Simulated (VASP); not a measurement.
# LaMn3 (Pm-3m) in VASP: a series of runs

Runs on LaMn3. Level: PBE. Tasks: single point.

Everything below comes from runs of VASP 6.6.1. Logs are shortened: lines on timing, memory, paths and dates and some standing lists are left out, and cuts for length are marked.

**1. The cell of the first run**

The structure is cubic, space group Pm-3m (No. 221). The conventional cell has a = 4.165 Å, b = 4.165 Å, c = 4.165 Å, α = 90.00°, β = 90.00°, γ = 90.00°. La (site symmetry m-3m) has 12 Mn at 2.94 Å within 3.9 Å. Mn (site symmetry 4/mmm) has 4 La at 2.94 Å and 8 Mn at 2.94 Å within 3.9 Å.

**2. Single point, PBE, collinear spin, ferromagnetic start (18.06 Å³/atom)**

Input file INCAR:

```
SYSTEM = LaMn3
PREC = Accurate ; ENCUT = 520
EDIFF = 1E-7 ; ISMEAR = 0
SIGMA = 0.05 ; LREAL = .False.
LASPH = .True. ; NELM = 150
ALGO = Normal ; ISIF = 2
LWAVE = .False. ; LCHARG = .False.
ISPIN = 2 ; MAGMOM = 0 3.55 3.55 3.55
LORBIT = 11 ; LMAXMIX = 6
GGA = PE ; NBANDS = 37
```

Input file KPOINTS:

```
regular mesh
0
Gamma
  8 8 8
  0 0 0
```

Input file POSCAR:

```
LaMn3
1.0
    4.1647419280      0.0000000000      0.0000000000
    0.0000000000      4.1647419280      0.0000000000
    0.0000000000      0.0000000000      4.1647419280
La Mn
1 3
Direct
    0.0000000000      0.0000000000      0.0000000000
    0.0000000000      0.5000000000      0.5000000000
    0.5000000000      0.5000000000      0.0000000000
    0.5000000000      0.0000000000      0.5000000000
```

Potentials or basis: VASP PAW PBE potentials, release 64 (La, Mn_pv).

Launch:

```sh
cat potpaw_PBE.64/La/POTCAR potpaw_PBE.64/Mn_pv/POTCAR > POTCAR
mpirun -np 1 vasp_std > vasp.out
```

OUTCAR:

```text
SYSTEM = LaMn3
   PREC = Accurate
   ENCUT = 520
   EDIFF = 1E-7
   ISMEAR = 0
   LREAL = .False.
   LASPH = .True.
   NELM = 150
   ISIF = 2
   ISPIN = 2
   LORBIT = 11
   GGA = PE

 ion  position               nearest neighbor table
   1  0.000  0.000  0.000-   2 2.94   3 2.94   4 2.94   2 2.94   4 2.94   2 2.94   3 2.94   2 2.94
                             3 2.94   4 2.94   4 2.94   3 2.94
   2  0.000  0.500  0.500-   1 2.94   3 2.94   4 2.94   1 2.94   3 2.94   1 2.94   4 2.94   1 2.94
                             3 2.94   4 2.94   3 2.94   4 2.94
   3  0.500  0.500  0.000-   1 2.94   2 2.94   4 2.94   2 2.94   4 2.94   1 2.94   4 2.94   4 2.94
                             1 2.94   2 2.94   2 2.94   1 2.94
   4  0.500  0.000  0.500-   1 2.94   2 2.94   3 2.94   1 2.94   3 2.94   2 2.94   3 2.94   3 2.94
                             1 2.94   2 2.94   1 2.94   2 2.94

  LATTYP: Found a simple cubic cell.
 ALAT       =     4.1647419280

  Lattice vectors:

 A1 = (   4.1647419280,   0.0000000000,   0.0000000000)
 A2 = (   0.0000000000,   4.1647419280,   0.0000000000)
 A3 = (   0.0000000000,   0.0000000000,   4.1647419280)

Analysis of symmetry for initial positions (statically):
=====================================================================
 Subroutine PRICEL returns:
 Original cell was already a primitive cell.

 Routine SETGRP: Setting up the symmetry group for a
 simple cubic supercell.

 Subroutine GETGRP returns: Found 48 space group operations
 (whereof 48 operations were pure point group operations)
 out of a pool of 48 trial point group operations.

The static configuration has the point symmetry O_h .

Analysis of symmetry for dynamics (positions and initial velocities):
=====================================================================
 Subroutine PRICEL returns:
 Original cell was already a primitive cell.

 Routine SETGRP: Setting up the symmetry group for a
 simple cubic supercell.

 Subroutine GETGRP returns: Found 48 space group operations
 (whereof 48 operations were pure point group operations)
 out of a pool of 48 trial point group operations.

The dynamic configuration has the point symmetry O_h .

Analysis of structural, dynamic, and magnetic symmetry:
=====================================================================
 Subroutine PRICEL returns:
 Original cell was already a primitive cell.

 Routine SETGRP: Setting up the symmetry group for a
 simple cubic supercell.

 Subroutine GETGRP returns: Found 48 space group operations
 (whereof 48 operations were pure point group operations)
 out of a pool of 48 trial point group operations.

The overall configuration has the point symmetry O_h .

 Subroutine INISYM returns: Found 48 space group operations
 (whereof 48 operations are pure point group operations),
 and found     1 'primitive' translations

----------------------------------------------------------------------------------------

                                     Primitive cell

  volume of cell :      72.2378

  direct lattice vectors                    reciprocal lattice vectors
     4.164741928  0.000000000  0.000000000     0.240110916  0.000000000  0.000000000
     0.000000000  4.164741928  0.000000000     0.000000000  0.240110916  0.000000000
     0.000000000  0.000000000  4.164741928     0.000000000  0.000000000  0.240110916

  length of vectors
     4.164741928  4.164741928  4.164741928     0.240110916  0.240110916  0.240110916

  position of ions in fractional coordinates (direct lattice)
     0.000000000  0.000000000  0.000000000
     0.000000000  0.500000000  0.500000000
     0.500000000  0.500000000  0.000000000
     0.500000000  0.000000000  0.500000000

  ion indices of the primitive-cell ions
   primitive index   ion index
                 1           1
                 2           2
                 3           3
                 4           4

----------------------------------------------------------------------------------------

[... 27 lines left out ...]
  0.125000  0.000000  0.000000      6.000000
  0.250000  0.000000  0.000000      6.000000
  0.375000  0.000000  0.000000      6.000000
  0.500000  0.000000  0.000000      3.000000
  0.125000  0.125000  0.000000     12.000000
[... 16 lines left out ...]
  0.375000  0.375000  0.125000     24.000000
  0.500000  0.375000  0.125000     24.000000
 [... further k-points ...]
   k-points           NKPTS =     35   k-points in BZ     NKDIM =     35   number of bands    NBANDS=     37
   number of dos      NEDOS =    301   number of ions     NIONS =      4
   total plane-waves  NPLWV =  32768
   dimension x,y,z NGX =    32 NGY =   32 NGZ =   32
   dimension x,y,z NGXF=    64 NGYF=   64 NGZF=   64
   ions per type =               1   3
   NGX,Y,Z   is equivalent  to a cutoff of  12.77, 12.77, 12.77 a.u.
   NGXF,Y,Z  is equivalent  to a cutoff of  25.55, 25.55, 25.55 a.u.
 SYSTEM =  LaMn3
   PREC   = accura    normal or accurate (medium, high low for compatibility)
   ISTART =      0    job   : 0-new  1-cont  2-samecut
   ICHARG =      2    charge: 1-file 2-atom 10-const
   ISPIN  =      2    spin polarized calculation?
   LNONCOLLINEAR =      F non collinear calculations
   LSORBIT =      F    spin-orbit coupling
   LASPH  =      T    aspherical Exc in radial PAW
   ENCUT  =  520.0 eV  38.22 Ry    6.18 a.u.   7.74  7.74  7.74*2*pi/ulx,y,z
   NELM   =    150;   NELMIN=  2; NELMDL= -5     # of ELM steps
   EDIFF  = 0.1E-06   stopping-criterion for ELM
   LREAL  =      F    real-space projection
   EDIFFG = 0.1E-05   stopping-criterion for IOM
   NSW    =      0    number of steps for IOM
   IBRION =     -1    ionic relax: 0-MD 1-quasi-New 2-CG
   NFREE  =      0    steps in history (QN), initial steepest desc. (CG)
   ISIF   =      2    stress and relaxation
   ISYM   =      2    0-nonsym 1-usesym 2-fastsym
   POTIM  = 0.5000    time-step for ionic-motion
   TEBEG  =    0.0;   TEEND  =   0.0 temperature during run
   PSTRESS=    0.0 pullay stress
   NELECT =      50.0000    total number of electrons
   NUPDOWN=      -1.0000    fix difference up-down
   EMIN   =  10.00;   EMAX   =-10.00  energy-range for DOS
   EFERMI =   0.00;   METHOD = LEGACY
   ISMEAR =     0;   SIGMA  =   0.05  broadening in eV -4-tet -1-fermi 0-gaus
   EFERMI_NEDOS =   21; number of points for ismear=-14 and -15
   IALGO  =     38    algorithm
   IMIX   =      4    mixing-type and parameters
     AMIX     =   0.40;   BMIX     =  1.00
     AMIX_MAG =   1.60;   BMIX_MAG =  1.00
  volume/ion in A,a.u.               =      18.06       121.87
  Fermi-wavevector in a.u.,A,eV,Ry     =   1.448138  2.736585 28.532843  2.097105
  Thomas-Fermi vector in A             =   2.566013
   LORBIT       =     11    0 simple, 1 ext, 2 COOP (PROOUT), +10 PAW based schemes
   GGA     = PE    functional components
   LHFCALC =     F    Hartree Fock is set to
   AEXX    =    0.0000 exact exchange contribution
   IVDW    =     0    specifies the selected vdW correction
   LEPSILON=     F    determine dielectric tensor
   LRPA    =     F    only Hartree local field effects (RPA)
 spin polarized calculation
 Gauss-broadening in eV      SIGMA  =   0.05
  energy-cutoff  :      520.00
  volume of cell :       72.24
 maximum number of plane-waves:      1964
 NGX is ok and might be reduce to    32

 number of electron      50.0000000 magnetization      10.6500000

 number of electron      49.9999904 magnetization       9.4440923

 Free energy of the ion-electron system (eV)
  ---------------------------------------------------
  ext. energy  EPLUGINS =         0.00000000
  ---------------------------------------------------
  free energy    TOTEN  =       -29.96364080 eV

  energy without entropy =      -29.95826750  energy(sigma->0) =      -29.96095415

 E-fermi :   8.4962     XC(G=0): -11.5831

 val. band max:        8.4931195563   @ k =   0.5000   0.5000   0.0000
 cond. band min:       8.4985823997   @ k =   0.3750   0.2500   0.1250
 fundamental gap:      0.0054628433
 Fermi energy:         8.4961962921

 spin component 1

 k-point     1 :       0.0000    0.0000    0.0000
  band No.  band energies     occupation
      1     -40.8491      1.00000
      2     -40.8491      1.00000
      3     -40.8491      1.00000
      4     -40.8201      1.00000
      5     -40.8201      1.00000
      6     -40.8201      1.00000
[... 949 lines left out ...]
     36      11.9025      0.00000
     37      12.0134      0.00000

 [... further k-points ...]

 spin component 2

 k-point     1 :       0.0000    0.0000    0.0000
  band No.  band energies     occupation
      1     -37.4913      1.00000
      2     -37.4913      1.00000
      3     -37.4913      1.00000
      4     -37.4620      1.00000
      5     -37.4620      1.00000
      6     -37.4620      1.00000
[... 949 lines left out ...]
     36      12.0421      0.00000
     37      12.1263      0.00000

 [... further k-points ...]

------------------------ aborting loop because EDIFF is reached ----------------------------------------

  FORCE on cell =-STRESS in cart. coord.  units (eV):
  Direction    XX          YY          ZZ          XY          YZ          ZX
  --------------------------------------------------------------------------------------
  -------------------------------------------------------------------------------------
  Total        0.0429667      0.0429667      0.0429667      0.0000000      0.0000000     -0.0000000
  in kB        0.9529682      0.9529682      0.9529682      0.0000000      0.0000000     -0.0000000
  external PRESSURE =       0.9529682 kB  Pullay stress =       0.0000000 kB

 VOLUME and BASIS-vectors are now :
 -----------------------------------------------------------------------------
  energy-cutoff  :      520.00
  volume of cell :       72.24
      direct lattice vectors                 reciprocal lattice vectors
     4.164741928  0.000000000  0.000000000     0.240110916  0.000000000  0.000000000
     0.000000000  4.164741928  0.000000000     0.000000000  0.240110916  0.000000000
     0.000000000  0.000000000  4.164741928     0.000000000  0.000000000  0.240110916

 POSITION                                       TOTAL-FORCE (eV/Angst)
 -----------------------------------------------------------------------------------
      0.00000      0.00000      0.00000         0.000000      0.000000      0.000000
      0.00000      2.08237      2.08237         0.000000      0.000000      0.000000
      2.08237      2.08237      0.00000         0.000000      0.000000      0.000000
      2.08237      0.00000      2.08237         0.000000      0.000000      0.000000
 -----------------------------------------------------------------------------------
    total drift:                                0.000000     -0.000000     -0.000000

  FREE ENERGIE OF THE ION-ELECTRON SYSTEM (eV)
  ---------------------------------------------------
  free  energy   TOTEN  =       -29.9636408001 eV

  energy  without entropy=      -29.9582674951  energy(sigma->0) =      -29.96095415

 total charge

# of ion       s       p       d       f       tot
--------------------------------------------------
    1        2.096   5.520   1.101   0.218   8.935
    2        0.331   6.181   5.038   0.000  11.550
    3        0.331   6.181   5.038   0.000  11.550
    4        0.331   6.181   5.038   0.000  11.550
--------------------------------------------------
tot          3.090  24.062  16.216   0.218  43.585

 magnetization (x)

# of ion       s       p       d       f       tot
--------------------------------------------------
    1       -0.023   0.044  -0.233  -0.013  -0.225
    2        0.006  -0.002   3.178   0.000   3.181
    3        0.006  -0.002   3.178   0.000   3.181
    4        0.006  -0.002   3.178   0.000   3.181
--------------------------------------------------
tot         -0.005   0.038   9.300  -0.013   9.319
```

Wall time 4.7 min (1 thread of Intel Xeon Platinum 8375C at 2.90GHz (Ice Lake), shared host); peak memory 0.31 GiB.

What came out:

```yaml
Free_energy: -29.9636 eV
Pressure: 0.1 GPa
Net_moment: 9.44 μB per cell
Site_moments: La -0.23; Mn +3.18 μB
Valence_electrons_inside_the_program's_atomic_spheres: La 8.94; Mn 11.55
```

Levels at points of the mesh, in eV from the Fermi level:
Spin up:
| k point | band 26 | band 27 | band 28 | band 29 | band 30 | band 31 | band 32 | band 33 | band 34 | band 35 |
| --- | --- | --- | --- | --- | --- | --- | --- | --- | --- | --- |
| (0.00, 0.00, 0.00) | -0.80 | -0.51 | -0.51 | -0.51 | 2.16 | 2.16 | 2.16 | 2.31 | 2.31 | 3.09 |
| (0.50, 0.00, 0.00) | -1.59 | -1.59 | -1.43 | -1.14 | -0.51 | 1.33 | 1.33 | 1.85 | 2.98 | 3.31 |
| (0.50, 0.50, 0.00) | -1.72 | -1.67 | -1.67 | -1.21 | -1.21 | 1.20 | 1.20 | 2.33 | 2.33 | 3.41 |
| (0.50, 0.50, 0.50) | -0.92 | -0.70 | -0.70 | -0.70 | 1.28 | 1.28 | 1.28 | 2.23 | 2.23 | 2.23 |
Spin down:
| k point | band 18 | band 19 | band 20 | band 21 | band 22 | band 23 |
| --- | --- | --- | --- | --- | --- | --- |
| (0.00, 0.00, 0.00) | -1.39 | -1.39 | -1.01 | 0.84 | 0.84 | 0.84 |
| (0.50, 0.00, 0.00) | -0.66 | -0.64 | -0.49 | -0.33 | 0.27 | 0.27 |
| (0.50, 0.50, 0.00) | -0.58 | -0.49 | -0.49 | 0.00 | 0.00 | 0.40 |
| (0.50, 0.50, 0.50) | -0.47 | 0.44 | 0.44 | 0.44 | 1.01 | 1.01 |

Caveat: spin-orbit coupling is left out, which moves the levels of the heavy elements.

**3. Single point, PBE, collinear spin, ferromagnetic start**

Input file INCAR:

```
SYSTEM = LaMn3
PREC = Accurate
ENCUT = 520
EDIFF = 1E-6
ISMEAR = 0
SIGMA = 0.05
LREAL = .FALSE.
LASPH = .TRUE.
NELM = 150
ALGO = Fast
ISIF = 2
LWAVE = .FALSE.
LCHARG = .TRUE.
ISPIN = 2
MAGMOM = 0 0.5 0.5 0.5
LORBIT = 11
LMAXMIX = 6
GGA = PE
LELF = .TRUE.
LVHAR = .TRUE.
NBANDS = 37
```

Input file KPOINTS:

```
regular mesh
0
G
  8 8 8
  0 0 0
```

POSCAR is that of step 2.

Potentials or basis: VASP PAW PBE potentials, release 64 (La, Mn_pv).

Launch:

```sh
cat potpaw_PBE.64/La/POTCAR potpaw_PBE.64/Mn_pv/POTCAR > POTCAR
mpirun -np 1 vasp_std > vasp.out
```

Run time: 9.2 min. Hardware: 1 thread of Intel Xeon Platinum 8375C at 2.90GHz (Ice Lake), shared host; peak memory 0.31 GiB.

It converged, with:

* Free energy: -27.1520 eV
* Pressure: -10.3 GPa
* Net moment: 0.24 μB per cell
* Site moments: La +0.06; Mn +0.04 μB
* Valence electrons inside the program's atomic spheres: La 8.89; Mn 11.56

Levels at points of the mesh, in eV from the Fermi level:
Spin up:
| k point | band 22 | band 23 | band 24 | band 25 | band 26 | band 27 | band 28 | band 29 |
| --- | --- | --- | --- | --- | --- | --- | --- | --- |
| (0.00, 0.00, 0.00) | -0.70 | -0.70 | 0.95 | 0.95 | 0.95 | 1.04 | 1.04 | 1.17 |
| (0.50, 0.00, 0.00) | -0.97 | -0.97 | -0.32 | -0.32 | 0.20 | 0.37 | 0.57 | 1.08 |
| (0.50, 0.50, 0.00) | -0.80 | -0.57 | -0.49 | -0.49 | -0.21 | 0.13 | 0.20 | 0.53 |
| (0.50, 0.50, 0.50) | -0.57 | -0.21 | 0.12 | 0.12 | 0.12 | 0.97 | 0.97 | 0.97 |
Spin down:
```csv
k point,band 21,band 22,band 23,band 24,band 25,band 26,band 27,band 28,band 29,band 30
"(0.00, 0.00, 0.00)",0.01,0.01,0.01,0.05,0.05,0.57,1.30,1.30,1.30,2.71
"(0.50, 0.00, 0.00)",-0.75,-0.46,-0.46,-0.42,-0.40,-0.32,0.18,0.52,0.52,2.18
"(0.50, 0.50, 0.00)",-0.85,-0.85,-0.83,-0.45,-0.45,-0.42,-0.16,0.25,0.51,0.53
"(0.50, 0.50, 0.50)",-0.73,-0.73,-0.73,-0.32,0.33,0.33,0.97,0.97,2.68,2.72
```

Caveat: the cell stands under tension; spin-orbit coupling is left out, which moves the levels of the heavy elements.

**4. Single point, PBE, collinear spin, ferromagnetic start**

Input file INCAR:

```
ALGO = Fast ; EDIFF = 1E-6
ENCUT = 520 ; GGA = PE
ISIF = 2 ; ISMEAR = 0
ISPIN = 2 ; LASPH = T
LCHARG = F ; LMAXMIX = 6
LORBIT = 11 ; LREAL = F
LWAVE = F ; MAGMOM = 0 3.56 3.56 3.56
NBANDS = 37 ; NELM = 150
PREC = Accurate ; SIGMA = 0.05
```

Input file KPOINTS:

```
k-points
0
Gamma
  8 8 8
```

POSCAR is that of step 3.

Launch:

```sh
cat potpaw_PBE.64/La/POTCAR potpaw_PBE.64/Mn_pv/POTCAR > POTCAR
mpirun -np 1 vasp_std > vasp.out
```

Wall time 8 min (1 thread of Intel Xeon Platinum 8375C at 2.90GHz (Ice Lake), shared host); peak memory 0.31 GiB.

It converged, with:

| Property | Result |
| --- | --- |
| Free energy | -29.9636 eV |
| Pressure | 0.0 GPa |
| Net moment | 9.45 μB per cell |
| Site moments | La -0.22; Mn +3.18 μB |
| Valence electrons inside the program's atomic spheres | La 8.93; Mn 11.55 |

Levels at points of the mesh, in eV from the Fermi level:
Spin up:
```tsv
k point	band 26	band 27	band 28	band 29	band 30	band 31	band 32	band 33	band 34	band 35
(0.00, 0.00, 0.00)	-0.80	-0.51	-0.51	-0.51	2.16	2.16	2.16	2.31	3.08	3.08
(0.50, 0.00, 0.00)	-1.59	-1.59	-1.43	-1.13	-0.51	1.33	1.33	2.96	3.51	3.57
(0.50, 0.50, 0.00)	-1.72	-1.67	-1.67	-1.21	-1.21	1.20	3.38	3.39	3.48	3.56
(0.50, 0.50, 0.50)	-0.92	-0.70	-0.70	-0.70	2.16	2.23	2.23	3.49	3.49	3.49
```
Spin down:
| k point | band 18 | band 19 | band 20 | band 21 | band 22 | band 23 |
| --- | --- | --- | --- | --- | --- | --- |
| (0.00, 0.00, 0.00) | -1.39 | -1.39 | -1.01 | 0.84 | 0.84 | 0.84 |
| (0.50, 0.00, 0.00) | -0.66 | -0.64 | -0.49 | -0.33 | 0.27 | 0.27 |
| (0.50, 0.50, 0.00) | -0.58 | -0.49 | -0.49 | 0.00 | 0.00 | 0.40 |
| (0.50, 0.50, 0.50) | -0.47 | 0.44 | 0.44 | 0.44 | 1.01 | 1.01 |

Caveat: spin-orbit coupling is left out, which moves the levels of the heavy elements.

[end of part 1 of 2]
